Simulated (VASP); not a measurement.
Wanted: the native input for a VASP 6.6.1 run.

| Property | Result |
| --- | --- |
| Task | single point |
| Functional | PBE |
| Potentials or basis | VASP PAW PBE potentials, release 64 (Ba_sv, Zr_sv, O_h) |
| Cutoff | 1340 eV |
| k mesh | 6 × 6 × 6 |
| Occupations | gaussian, width 0.02 eV |
| Spin | no spin polarisation |
| Dipole correction | no |
| Further INCAR settings | ALGO = Normal; EDIFF = 1e-06; NBANDS = 28 |

The structure of BaZrO3 lies in POSCAR:

```
BaZrO3
1.0
    4.1000074701      0.0000000000      0.0000000000
    0.0000000000      4.1000074701      0.0000000000
    0.0000000000      0.0000000000      4.1000074701
Ba Zr O
1 1 3
Direct
    0.0000000000      0.0000000000      0.0000000000
    0.5000000000      0.5000000000      0.5000000000
    0.5000000000      0.0000000000      0.5000000000
    0.5000000000      0.5000000000      0.0000000000
    0.0000000000      0.5000000000      0.5000000000
```

This cell differs from its parent crystal: equal strain along all axes, cell held: -3.0 %.

The input as run:

INCAR

```
SYSTEM = BaZrO3
PREC = Accurate
ENCUT = 1340
EDIFF = 1E-6
ISMEAR = 0
SIGMA = 0.02
LREAL = .FALSE.
LASPH = .TRUE.
NELM = 120
ALGO = Normal
ISIF = 2
LWAVE = .FALSE.
LCHARG = .FALSE.
GGA = PE
NBANDS = 28
GGA_COMPAT = .FALSE.
```

KPOINTS

```
regular mesh
0
G
  6 6 6
  0 0 0
```

Potentials or basis: VASP PAW PBE potentials, release 64 (Ba_sv, Zr_sv, O_h).

Launch:

```sh
$ cat potpaw_PBE.64/Ba_sv/POTCAR potpaw_PBE.64/Zr_sv/POTCAR potpaw_PBE.64/O_h/POTCAR > POTCAR
$ mpirun -np 1 vasp_std > vasp.out
```

It gave:

```yaml
Pressure: 18.0 GPa
Band_gap_on_the_k_mesh: 3.33 eV (least direct gap 3.46 eV)
```

Caveat: the cell differs from its parent crystal (equal strain along all axes, cell held: -3.0 %); the cell stands under pressure; spin-orbit coupling is left out, which moves the levels of the heavy elements.

Wall time 2.7 min on 1 thread of Intel(R) Xeon(R) Platinum 8259CL CPU @ 2.50GHz (Skylake/Cascade Lake), with other jobs on the host, peak memory 0.45 GiB.
